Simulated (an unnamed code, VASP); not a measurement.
**Si2W: VASP beside the unnamed code**

Contents of INCAR:

```
SYSTEM = Si2W
ALGO = Normal
EDIFF = 1E-6
ENCUT = 520
GGA = PE
ISIF = 2
ISMEAR = 0
LASPH = .True.
LCHARG = .False.
LREAL = .False.
LWAVE = .False.
NBANDS = 18
NELM = 60
PREC = Accurate
SIGMA = 0.15
```

File KPOINTS:

```
k-points
0
Gamma
  18 18 18
  0 0 0
```

POSCAR

```
Si2W
1.0
   -1.6913662915      1.6913662915      3.5848508548
    1.6913662915     -1.6913662915      3.5848508548
    1.6913662915      1.6913662915     -3.5848508548
Si W
2 1
Direct
    0.3345726944      0.3345726944      0.0000000000
    0.6654273056      0.6654273056      0.0000000000
    0.0000000000      0.0000000000      0.0000000000
```

Input for the unnamed code:

```yaml
crystal:
  lattice:
    - [-1.6913662915, 1.6913662915, 3.5848508548]
    - [1.6913662915, -1.6913662915, 3.5848508548]
    - [1.6913662915, 1.6913662915, -3.5848508548]
  atoms:
    - { symbol: Si, position: [0.3345726944, 0.3345726944, 0.0] }
    - { symbol: Si, position: [0.6654273056, 0.6654273056, 0.0] }
    - { symbol: W, position: [0.0, 0.0, 0.0] }
basis:
  ecutwfc: 420
kpoints:
  mp_grid: { grid: [18, 18, 18] }
hamiltonian:
  xc: pbe
  pseudopotentials: { kind: paw, paw: { folder: soft_1 } }
scf:
  occupations: { method: gaussian, width: 0.15 }
output:
  forces: true
  stress: true
  eigenvalues: true
  write_density: true
  write_potential: true
  elf: true
  volumetric_format: npy
```

Alike in both runs: task single point; functional PBE; k mesh 18 × 18 × 18; occupations gaussian, width 0.15 eV; no spin polarisation.

```csv
,VASP,unnamed code
version,VASP 6.6.1,unnamed code
potentials or method,"VASP PAW PBE potentials, release 64 (Si, W_sv)","scalar-relativistic, plane waves, PAW"
plane-wave cutoff (eV),520,420
valence electrons in the cell,22,22
```

```tsv
	VASP	unnamed code	unnamed code less VASP
gap on the k mesh at the Fermi level (eV)	none	none	-
pressure (GPa)	8.5	8.5	+0.02
traceless stress, the component that is largest in VASP (GPa)	46.02	46.08	+0.059
rms of the force components (eV/Å)	0.127	0.123	-0.0035
```

Atom by atom the forces differ by 0.003 eV/Å (rms over components). A gap of «none» marks a metal or a gap that the smearing closes. With one functional, cell and mesh, what is left measures potentials, basis and numerics.

Neither program's run includes spin-orbit coupling.

How long it took:

|  | VASP | unnamed code |
| --- | --- | --- |
| wall time | not given | 21 s |
| run on | 1 core | 2 threads |
| processor | Intel Xeon Platinum 8259CL (Skylake/Cascade Lake) | Arm Neoverse N1 |
| launch command | `mpirun -np 1 vasp_std > vasp.out` | `dft run input.yaml --threads 2 --pin off --max-ram 4096MiB --backend cpu --events-out ev --progress --plain --runs-dir out` |

Each time is that of a single run on a host shared with other jobs, which can slow it. A run may also have computed things that aren't shown. The unnamed code was a development build.
